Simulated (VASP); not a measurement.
# W4C4N in VASP: a series of runs

The runs below take W4C4N through single point, with PBE+D3(BJ).

Program: VASP 6.6.1. These are calculated values, not measurements. Logs are shortened: lines on timing, memory, paths and dates and some standing lists are left out, and cuts for length are marked.

## Step 1: The cell of the first run

The cell holds a slab with vacuum, 18 atoms: a = 5.798 Å, b = 5.798 Å, c = 15.246 Å, α = 90.00°, β = 90.00°, γ = 120.00°.

## Step 2: Single point, PBE+D3(BJ)

INCAR

```
  PREC = Accurate
  ENCUT = 520
  EDIFF = 1E-7
  ISMEAR = -1
  SIGMA = 0.1
  LREAL = Auto
  LASPH = T
  NELM = 60
  ALGO = Normal
  ISIF = 2
  LWAVE = F
  LCHARG = F
  GGA = PE
  IVDW = 12
  NBANDS = 92
```

KPOINTS

```
regular mesh
0
Gamma
  3 3 1
```

POSCAR

```
W4C4N
1.0
    5.7980000000      0.0000000000      0.0000000000
   -2.8990000000      5.0212150000      0.0000000000
    0.0000000000      0.0000000000     15.2456000000
W C N
8 8 2
Direct
    0.0000000000      0.0000000000      0.0655926956
   -0.0000285906     -0.0000354496      0.2531456289
   -0.0000000498      0.4999999004      0.0655926956
   -0.0000150112      0.4999748069      0.2531432676
    0.5000000000      0.0000000000      0.0655926956
    0.4999780921     -0.0000103561      0.2531742273
    0.4999999502      0.4999999004      0.0655926956
    0.4999572264      0.4999903410      0.2531342814
    0.3333415349      0.1666644428      0.1520788949
    0.3330796924      0.1666781845      0.3259768720
    0.3333318872      0.6666665339      0.1521262528
    0.3332812876      0.6666346691      0.3260519101
    0.8333140759      0.1666574723      0.1520887338
    0.8334733321      0.1666313830      0.3259852679
    0.8333119950      0.6666360632      0.1520706302
    0.8333434703      0.6668304384      0.3259611298
    0.7389637445      0.4721030667      0.5196811539
    0.6123585772      0.2534073924      0.5193306921
```

Potentials or basis: VASP PAW PBE potentials, release 64 (W_sv, C, N).

Run with:

```bash
$ cat potpaw_PBE.64/W_sv/POTCAR potpaw_PBE.64/C/POTCAR potpaw_PBE.64/N/POTCAR > POTCAR
$ mpirun -np 1 vasp_std > vasp.out
```

OUTCAR:

```text
PREC = Accurate
   ENCUT = 520
   EDIFF = 1E-7
   ISMEAR = -1
   LREAL = Auto
   LASPH = T
   NELM = 60
   ISIF = 2
   GGA = PE
   IVDW = 12
 IVDW          = 12

 ion  position               nearest neighbor table
   1  0.000  0.000  0.066-   9 2.13  15 2.13  13 2.13   2 2.86   3 2.90   7 2.90   5 2.90   5 2.90
                             3 2.90   7 2.90
   2  1.000  1.000  0.253-  16 2.01  10 2.01  14 2.01  13 2.27  15 2.28   9 2.28   1 2.86   6 2.90
                             8 2.90   4 2.90   4 2.90   8 2.90   6 2.90
   3  1.000  0.500  0.066-  15 2.13  13 2.13  11 2.13   4 2.86   1 2.90   5 2.90   7 2.90   7 2.90
                             5 2.90   1 2.90
   4  1.000  0.500  0.253-  14 2.01  12 2.01  16 2.01  11 2.27  13 2.27  15 2.28   3 2.86   8 2.90
                             6 2.90   2 2.90   2 2.90   6 2.90   8 2.90
   5  0.500  0.000  0.066-   9 2.13  13 2.13  11 2.13   6 2.86   7 2.90   3 2.90   1 2.90   1 2.90
                             7 2.90   3 2.90
   6  0.500  1.000  0.253-  12 2.01  14 2.01  10 2.01  11 2.27  13 2.28   9 2.28   5 2.86   8 2.90
                             2 2.90   4 2.90   4 2.90   2 2.90   8 2.90
   7  0.500  0.500  0.066-  15 2.13   9 2.13  11 2.13   8 2.86   5 2.90   1 2.90   3 2.90   3 2.90
                             1 2.90   5 2.90
   8  0.500  0.500  0.253-  10 2.01  16 2.01  12 2.01  11 2.27   9 2.27  15 2.28   7 2.86   4 2.90
                             6 2.90   2 2.90   2 2.90   6 2.90   4 2.90
   9  0.333  0.167  0.152-   5 2.13   7 2.13   1 2.13   8 2.27   2 2.28   6 2.28
  10  0.333  0.167  0.326-   2 2.01   8 2.01   6 2.01
  11  0.333  0.667  0.152-   3 2.13   5 2.13   7 2.13   8 2.27   4 2.27   6 2.27
  12  0.333  0.667  0.326-   6 2.01   4 2.01   8 2.01
  13  0.833  0.167  0.152-   5 2.13   3 2.13   1 2.13   4 2.27   2 2.27   6 2.28
  14  0.833  0.167  0.326-   2 2.01   4 2.01   6 2.01
  15  0.833  0.667  0.152-   7 2.13   3 2.13   1 2.13   8 2.28   4 2.28   2 2.28
  16  0.833  0.667  0.326-   2 2.01   8 2.01   4 2.01
  17  0.739  0.472  0.520-  18 1.10
  18  0.612  0.253  0.519-  17 1.10

  LATTYP: Found a hexagonal cell.
 ALAT       =     5.7980000000
 C/A-ratio  =     2.6294584339

  Lattice vectors:

 A1 = (   5.7980000000,   0.0000000000,   0.0000000000)
 A2 = (  -2.8990000000,   5.0212150000,   0.0000000000)
 A3 = (   0.0000000000,   0.0000000000,  15.2456000000)

Analysis of symmetry for initial positions (statically):
=====================================================================
 Subroutine PRICEL returns:
 Original cell was already a primitive cell.

 Routine SETGRP: Setting up the symmetry group for a
 hexagonal supercell.

 Subroutine GETGRP returns: Found  1 space group operations
 (whereof  1 operations were pure point group operations)
 out of a pool of 24 trial point group operations.

The static configuration has the point symmetry C_1 .

Analysis of symmetry for dynamics (positions and initial velocities):
=====================================================================
 Subroutine PRICEL returns:
 Original cell was already a primitive cell.

 Routine SETGRP: Setting up the symmetry group for a
 hexagonal supercell.

 Subroutine GETGRP returns: Found  1 space group operations
 (whereof  1 operations were pure point group operations)
 out of a pool of 24 trial point group operations.

The dynamic configuration has the point symmetry C_1 .

 Subroutine INISYM returns: Found  1 space group operations
 (whereof  1 operations are pure point group operations),
 and found     1 'primitive' translations

----------------------------------------------------------------------------------------

                                     Primitive cell

  volume of cell :     443.8452

  direct lattice vectors                    reciprocal lattice vectors
     5.798000000  0.000000000  0.000000000     0.172473267  0.099577493  0.000000000
    -2.899000000  5.021215000  0.000000000     0.000000000  0.199154985  0.000000000
     0.000000000  0.000000000 15.245600000     0.000000000  0.000000000  0.065592696

  length of vectors
     5.798000000  5.797999748 15.245600000     0.199154977  0.199154985  0.065592696

  position of ions in fractional coordinates (direct lattice)
     0.000000000  0.000000000  0.065592696
     0.999971409  0.999964550  0.253145629
     0.999999950  0.499999900  0.065592696
     0.999984989  0.499974807  0.253143268
     0.500000000  0.000000000  0.065592696
     0.499978092  0.999989644  0.253174227
[... 10 lines left out ...]
     0.738963744  0.472103067  0.519681154
     0.612358577  0.253407392  0.519330692

  ion indices of the primitive-cell ions
   primitive index   ion index
                 1           1
                 2           2
                 3           3
                 4           4
                 5           5
                 6           6
[... 10 lines left out ...]
                17          17
                18          18

----------------------------------------------------------------------------------------

 KPOINTS: regular mesh

Automatic generation of k-mesh.
 Grid dimensions read from file:
 generate k-points for:    3    3    1

 Generating k-lattice:

  Cartesian coordinates                     Fractional coordinates (reciprocal lattice)
     0.057491089  0.033192498  0.000000000     0.333333333  0.000000000  0.000000000
     0.000000000  0.066384995  0.000000000     0.000000000  0.333333333  0.000000000
     0.000000000  0.000000000  0.065592696     0.000000000  0.000000000  1.000000000

  Length of vectors
     0.066384992  0.066384995  0.065592696

  Shift w.r.t. Gamma in fractional coordinates (k-lattice)
     0.000000000  0.000000000  0.000000000

 Subroutine IBZKPT returns following result:
 ===========================================

 Found      5 irreducible k-points:

 Following reciprocal coordinates:
            Coordinates               Weight
  0.000000  0.000000  0.000000      1.000000
  0.333333 -0.000000  0.000000      2.000000
  0.000000  0.333333  0.000000      2.000000
 -0.333333  0.333333  0.000000      2.000000
  0.333333  0.333333  0.000000      2.000000
   k-points           NKPTS =      5   k-points in BZ     NKDIM =      5   number of bands    NBANDS=     92
   number of dos      NEDOS =    301   number of ions     NIONS =     18
   total plane-waves  NPLWV = 276480
   dimension x,y,z NGX =    48 NGY =   48 NGZ =  120
   dimension x,y,z NGXF=    96 NGYF=   96 NGZF=  240
   ions per type =               8   8   2
   NGX,Y,Z   is equivalent  to a cutoff of  13.76, 13.76, 13.09 a.u.
   NGXF,Y,Z  is equivalent  to a cutoff of  27.53, 27.53, 26.17 a.u.
 SYSTEM =  unknown system
   PREC   = accura    normal or accurate (medium, high low for compatibility)
   ISTART =      0    job   : 0-new  1-cont  2-samecut
   ICHARG =      2    charge: 1-file 2-atom 10-const
   ISPIN  =      1    spin polarized calculation?
   LNONCOLLINEAR =      F non collinear calculations
   LSORBIT =      F    spin-orbit coupling
   LASPH  =      T    aspherical Exc in radial PAW
   ENCUT  =  520.0 eV  38.22 Ry    6.18 a.u.  10.78 10.78 28.35*2*pi/ulx,y,z
   NELM   =     60;   NELMIN=  2; NELMDL= -5     # of ELM steps
   EDIFF  = 0.1E-06   stopping-criterion for ELM
   LREAL  =      T    real-space projection
   EDIFFG = 0.1E-05   stopping-criterion for IOM
   NSW    =      0    number of steps for IOM
   IBRION =     -1    ionic relax: 0-MD 1-quasi-New 2-CG
   NFREE  =      0    steps in history (QN), initial steepest desc. (CG)
   ISIF   =      2    stress and relaxation
   ISYM   =      2    0-nonsym 1-usesym 2-fastsym
   POTIM  = 0.5000    time-step for ionic-motion
   TEBEG  =    0.0;   TEEND  =   0.0 temperature during run
   PSTRESS=    0.0 pullay stress
   NELECT =     154.0000    total number of electrons
   NUPDOWN=      -1.0000    fix difference up-down
   EMIN   =  10.00;   EMAX   =-10.00  energy-range for DOS
   EFERMI =   0.00;   METHOD = LEGACY
   ISMEAR =    -1;   SIGMA  =   0.10  broadening in eV -4-tet -1-fermi 0-gaus
   EFERMI_NEDOS =   21; number of points for ismear=-14 and -15
   IALGO  =     38    algorithm
   IMIX   =      4    mixing-type and parameters
     AMIX     =   0.40;   BMIX     =  1.00
     AMIX_MAG =   1.60;   BMIX_MAG =  1.00
  volume/ion in A,a.u.               =      24.66       166.40
  Fermi-wavevector in a.u.,A,eV,Ry     =   1.150371  2.173886 18.005314  1.323353
  Thomas-Fermi vector in A             =   2.287035
   LORBIT       =      0    0 simple, 1 ext, 2 COOP (PROOUT), +10 PAW based schemes
   GGA     = PE    functional components
   LHFCALC =     F    Hartree Fock is set to
   AEXX    =    0.0000 exact exchange contribution
   IVDW    =    12    specifies the selected vdW correction
   LEPSILON=     F    determine dielectric tensor
   LRPA    =     F    only Hartree local field effects (RPA)
 non-spin polarized calculation
  energy-cutoff  :      520.00
  volume of cell :      443.85
 maximum number of plane-waves:     11985
 NGX is ok and might be reduce to    48

 number of electron     153.9999996 magnetization

 Free energy of the ion-electron system (eV)
  ---------------------------------------------------
  ext. energy  EPLUGINS =         0.00000000
  ---------------------------------------------------
  free energy    TOTEN  =      -179.13647165 eV

  energy without entropy =     -178.99461871  energy(sigma->0) =     -179.06554518

 E-fermi :   1.2580     XC(G=0):  -7.1213

 val. band max:        0.8151718874   @ k =   0.3333   0.3333   0.0000
 cond. band min:       1.3451733919   @ k =   0.0000   0.0000   0.0000
 fundamental gap:      0.5300015045
 Fermi energy:         1.2579508674

 k-point     1 :       0.0000    0.0000    0.0000
  band No.  band energies     occupation
      1     -72.9064      2.00000
      2     -72.8448      2.00000
      3     -72.8430      2.00000
      4     -72.8423      2.00000
      5     -72.8353      2.00000
      6     -72.7776      2.00000
[... 81 lines left out ...]
     88       4.2326      0.00000
     89       4.3716      0.00000

 k-point     2 :       0.3333   -0.0000    0.0000
  band No.  band energies     occupation
      1     -72.8907      2.00000
      2     -72.8592      2.00000
      3     -72.8436      2.00000
      4     -72.8430      2.00000
      5     -72.8208      2.00000
      6     -72.7920      2.00000
[... 81 lines left out ...]
     88       3.4420      0.00000
     89       3.8534      0.00000

 k-point     3 :       0.0000    0.3333    0.0000
  band No.  band energies     occupation
      1     -72.8907      2.00000
      2     -72.8592      2.00000
      3     -72.8441      2.00000
      4     -72.8425      2.00000
      5     -72.8208      2.00000
      6     -72.7920      2.00000
[... 81 lines left out ...]
     88       3.4331      0.00000
     89       3.8534      0.00000

 k-point     4 :      -0.3333    0.3333    0.0000
  band No.  band energies     occupation
      1     -72.8907      2.00000
      2     -72.8592      2.00000
      3     -72.8442      2.00000
      4     -72.8424      2.00000
      5     -72.8208      2.00000
      6     -72.7920      2.00000
[... 81 lines left out ...]
     88       3.4462      0.00000
     89       3.8534      0.00000

 k-point     5 :       0.3333    0.3333    0.0000
  band No.  band energies     occupation
      1     -72.8685      2.00000
      2     -72.8666      2.00000
      3     -72.8659      2.00000
      4     -72.8354      2.00000
      5     -72.7993      2.00000
      6     -72.7992      2.00000
[... 81 lines left out ...]
     88       3.3860      0.00000
     89       3.6564      0.00000
 [bands above 89 left out]

------------------------ aborting loop because EDIFF is reached ----------------------------------------

 Edisp (eV)   -4.91037

 E8    (eV) :    -2.2852

  FORCE on cell =-STRESS in cart. coord.  units (eV):
  Direction    XX          YY          ZZ          XY          YZ          ZX
  --------------------------------------------------------------------------------------
  -------------------------------------------------------------------------------------
  Total       5.86684     7.68619     0.65297     0.17178    -0.00160     0.01161
  in kB      21.17793    27.74533     2.35706     0.62007    -0.00579     0.04192
  external pressure =       17.09 kB  Pullay stress =        0.00 kB

 VOLUME and BASIS-vectors are now :
 -----------------------------------------------------------------------------
  energy-cutoff  :      520.00
  volume of cell :      443.85
      direct lattice vectors                 reciprocal lattice vectors
     5.798000000  0.000000000  0.000000000     0.172473267  0.099577493  0.000000000
    -2.899000000  5.021215000  0.000000000     0.000000000  0.199154985  0.000000000
     0.000000000  0.000000000 15.245600000     0.000000000  0.000000000  0.065592696

 POSITION                                       TOTAL-FORCE (eV/Angst)
 -----------------------------------------------------------------------------------
      0.00000      0.00000      1.00000        -0.000695      0.000577     -0.062909
      2.89894      5.02104      3.85936        -0.002085      0.003365     -0.038711
      4.34850      2.51061      1.00000         0.000312      0.000753     -0.064014
      4.34849      2.51048      3.85932         0.000076      0.000231     -0.035984
      2.89900      0.00000      1.00000        -0.000316     -0.001334     -0.060241
     -0.00010      5.02116      3.85979        -0.000921      0.001845     -0.035029
[... 10 lines left out ...]
      2.91589      2.37053      7.92285         0.155542      1.715120      0.008275
      2.81583      1.27241      7.91751        -0.155037     -1.714700     -0.010758
 -----------------------------------------------------------------------------------
    total drift:                               -0.000679      0.000855      0.028072

  FREE ENERGIE OF THE ION-ELECTRON SYSTEM (eV)
  ---------------------------------------------------
  free  energy   TOTEN  =      -184.0468387007 eV

  energy  without entropy=     -183.9049857549  energy(sigma->0) =     -183.97591223
```

It took 14 min on 1 thread of Intel Xeon Platinum 8559C (Emerald Rapids), shared host; peak memory 0.62 GiB.

What came out:

```yaml
Free_energy: -184.0468 eV
Largest_force: 1.722 eV/Å
Band_gap_on_the_k_mesh: zero (bands 77 and 78 overlap by 0.73 eV)
Dispersion_energy_per_atom: -0.273 eV
```

Forces on the atoms (eV/Å):
```
W   -0.001  0.001 -0.063
W   -0.002  0.003 -0.039
W    0.000  0.001 -0.064
W    0.000  0.000 -0.036
W    0.000 -0.001 -0.060
W   -0.001  0.002 -0.035
W   -0.001  0.001 -0.066
W   -0.002 -0.001 -0.038
C    0.001 -0.001  0.002
C    0.000 -0.001  0.101
C    0.000  0.001  0.002
C    0.002 -0.001  0.097
C   -0.001  0.000  0.000
C    0.003 -0.002  0.099
C    0.000  0.000  0.002
C    0.001 -0.001  0.101
N    0.156  1.715  0.008
N   -0.155 -1.715 -0.011
```

Levels at points of the mesh, in eV from the Fermi level:
```tsv
k point	band 75	band 76	band 77	band 78	band 79	band 80
(0.00, 0.00, 0.00)	0.09	0.29	0.29	0.29	1.05	1.16
```

Caveat: the k points lie up to 0.42 Å⁻¹ apart, too coarse for converged energies and pressures of a metal; the standard files for N, O and F lose accuracy on very short bonds; there is no dipole correction, which matters where the two faces differ; spin-orbit coupling is left out, which moves the levels of the heavy elements.

## Step 3: Single point, PBE+D3(BJ)

INCAR

```
PREC = Accurate
ENCUT = 1000
EDIFF = 1E-6
ISMEAR = -1
SIGMA = 0.1
LREAL = Auto
LASPH = T
NELM = 120
ALGO = Normal
ISIF = 2
LWAVE = F
LCHARG = F
GGA = PE
IVDW = 12
NBANDS = 92
GGA_COMPAT = F
NELMDL = -8
```

KPOINTS is that of step 2.

POSCAR

```
W4C4N
1.0
    5.7980000000      0.0000000000      0.0000000000
   -2.8990000000      5.0212150000      0.0000000000
    0.0000000000      0.0000000000     15.2456000000
W C N
8 8 2
Direct
    0.0000000000      0.0000000000      0.0655927000
   -0.0000286626     -0.0000354638      0.2531456097
    0.0000000000      0.5000000000      0.0655927000
   -0.0000150213      0.4999747608      0.2531432706
    0.5000000000      0.0000000000      0.0655927000
    0.4999779853     -0.0000103870      0.2531742234
    0.5000000000      0.5000000000      0.0655927000
    0.4999572344      0.4999904181      0.2531342566
    0.3333414766      0.1666643649      0.1520788700
    0.3330796027      0.1666780983      0.3259768453
    0.3333319023      0.6666665577      0.1521262678
    0.3332813323      0.6666347312      0.3260518779
    0.8333140904      0.1666575593      0.1520887375
    0.8334733587      0.1666314252      0.3259853023
    0.8333119490      0.6666360954      0.1520706565
    0.8333433897      0.6668304308      0.3259611457
    0.7389636538      0.4721029981      0.5196811440
    0.6123585896      0.2534073556      0.5193307091
```

Potentials or basis: VASP PAW PBE potentials, release 64 (W_sv, C_h, N_h).

Run with:

```bash
$ cat potpaw_PBE.64/W_sv/POTCAR potpaw_PBE.64/C_h/POTCAR potpaw_PBE.64/N_h/POTCAR > POTCAR
$ mpirun -np 1 vasp_std > vasp.out
```

Wall time 41 min (1 thread of Intel Xeon Platinum 8259CL at 2.50GHz (Skylake/Cascade Lake), shared host); peak memory 1.2 GiB.

It converged, with:

- Free energy: -184.2832 eV
- Largest force: 0.076 eV/Å
- Band gap on the k mesh: zero (bands 77 and 78 overlap by 0.73 eV)
- Dispersion energy per atom: -0.273 eV

Forces in eV/Å, atoms in the order of the input:
```
W   -0.001  0.000 -0.050
W   -0.002  0.005 -0.021
W    0.000  0.000 -0.052
W    0.000  0.001 -0.019
W    0.000 -0.002 -0.048
W    0.000  0.002 -0.020
W   -0.001  0.001 -0.054
W    0.000 -0.001 -0.020
C    0.000 -0.001 -0.004
C    0.002 -0.002  0.076
C   -0.001  0.000 -0.005
C    0.001 -0.001  0.075
C    0.000  0.000 -0.005
C    0.002 -0.002  0.074
C    0.000  0.000 -0.003
C    0.001 -0.003  0.076
N    0.005  0.064  0.001
N   -0.006 -0.062 -0.001
```

Levels at points of the mesh, in eV from the Fermi level:
```csv
k point,band 75,band 76,band 77,band 78,band 79,band 80
"(0.00, 0.00, 0.00)",0.09,0.29,0.29,0.29,1.05,1.16
```

Caveat: the k points lie up to 0.42 Å⁻¹ apart, too coarse for converged energies and pressures of a metal; there is no dipole correction, which matters where the two faces differ; spin-orbit coupling is left out, which moves the levels of the heavy elements.

The gap in the log of VASP goes by the Fermi energy; the results here count the filled bands.